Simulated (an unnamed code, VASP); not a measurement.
## One calculation of Bi2Se3, two programs

Contents of POSCAR:

```
Bi2Se3
1.0
    2.0711873041      1.1958005476      9.7542378858
   -2.0711873041      1.1958005476      9.7542378858
    0.0000000000     -2.3916010951      9.7542378858
Bi Se
2 3
Direct
    0.3993450787      0.3993450787      0.3993450787
    0.6006549213      0.6006549213      0.6006549213
    0.2141187410      0.2141187410      0.2141187410
    0.7858812590      0.7858812590      0.7858812590
    0.0000000000      0.0000000000      0.0000000000
```

INCAR.step1

```
SYSTEM = Bi2Se3
PREC = Accurate ; ENCUT = 520
ISMEAR = 0 ; SIGMA = 0.01
LREAL = .FALSE. ; LASPH = .TRUE.
NELM = 60 ; NBANDS = 32
GGA = PE ; ALGO = Normal
EDIFF = 1E-4 ; LWAVE = .TRUE.
LCHARG = .FALSE.
```

The input INCAR.step2:

```
SYSTEM = Bi2Se3
PREC = Accurate ; ENCUT = 520
EDIFF = 1E-6 ; ISMEAR = 0
SIGMA = 0.01 ; LREAL = .FALSE.
LASPH = .TRUE. ; NELM = 60
ALGO = Normal ; ISIF = 2
LWAVE = .FALSE. ; LCHARG = .TRUE.
METAGGA = R2SCAN ; LMIXTAU = .TRUE.
LELF = .TRUE. ; LVHAR = .TRUE.
NBANDS = 32 ; ISTART = 1
```

File KPOINTS:

```
regular mesh
0
G
  8 8 8
  0 0 0
```

Input for the unnamed code:

```yaml
crystal:
  lattice:
    - [2.0711873041, 1.1958005476, 9.7542378858]
    - [-2.0711873041, 1.1958005476, 9.7542378858]
    - [0.0, -2.3916010951, 9.7542378858]
  atoms:
    - { symbol: Bi, position: [0.3993450787, 0.3993450787, 0.3993450787] }
    - { symbol: Bi, position: [0.6006549213, 0.6006549213, 0.6006549213] }
    - { symbol: Se, position: [0.214118741, 0.214118741, 0.214118741] }
    - { symbol: Se, position: [0.785881259, 0.785881259, 0.785881259] }
    - { symbol: Se, position: [0.0, 0.0, 0.0] }
kpoints:
  mp_grid: { grid: [8, 8, 8] }
  band_path:
    path:
      - [0.0, 0.0, 0.0]
      - [0.5, 0.5, 0.5]
      - [0.8233139833, 0.1766860167, 0.5]
      - [0.5, -0.1766860167, 0.1766860167]
      - [0.5, 0.0, 0.0]
      - [0.3383430084, -0.3383430084, 0.0]
      - [0.6616569916, 0.0, 0.3383430084]
      - [0.5, 0.0, 0.5]
    npoints: 1
hamiltonian:
  xc: r2scan
scf:
  occupations: { method: fixed }
  n_extra_bands: 5
output:
  forces: true
  stress: true
  eigenvalues: true
```

Alike in both runs: task single point; functional r2SCAN; k mesh 8 × 8 × 8; no spin polarisation.

|  | VASP | unnamed code |
| --- | --- | --- |
| version | VASP 6.6.1 | unnamed code |
| potentials or method | VASP PAW PBE potentials, release 64 (Bi_d, Se) | plane waves, PAW |
| plane-wave cutoff (eV) | 520 | 500 |
| occupations | gaussian, width 0.01 eV | fixed |
| valence electrons in the cell | 48 | 78 |

VASP gave:

```
gap on the k mesh at the Fermi level (eV) : 0.62
pressure (GPa)                            : 1.0
rms of the force components (eV/Å)        : 0.015
```

Problem. Which values does the unnamed code return?

Solution. gap on the k mesh at the Fermi level (eV): 0.62; pressure (GPa): 1.0; rms of the force components (eV/Å): 0.022.

VASP's potentials were made for PBE, not for r2SCAN. Atom by atom the forces differ by 0.007 eV/Å (rms over components). VASP's potentials hold 48 valence electrons a cell and the unnamed code's 78, so a difference there can come from the potentials and not from the codes.

Spin-orbit coupling is off throughout.

Cost of the runs:

|  | unnamed code | VASP |
| --- | --- | --- |
| wall time | 13 s | not given |
| run on | 4 threads | 1 core |
| processor | Arm Neoverse V2 | Intel Xeon 6975P-C (Granite Rapids) |
| launch command | `dft run input.yaml --threads 4 --pin off --max-ram 7372MiB --backend cpu --events-out ev --progress --plain --runs-dir out` | `mpirun -np 1 vasp_std > vasp.out` |

Each time is that of a single run on a shared host, so it is rough. A run may also have computed things that aren't shown. The unnamed code was a development build. These times show the scale of the cost.
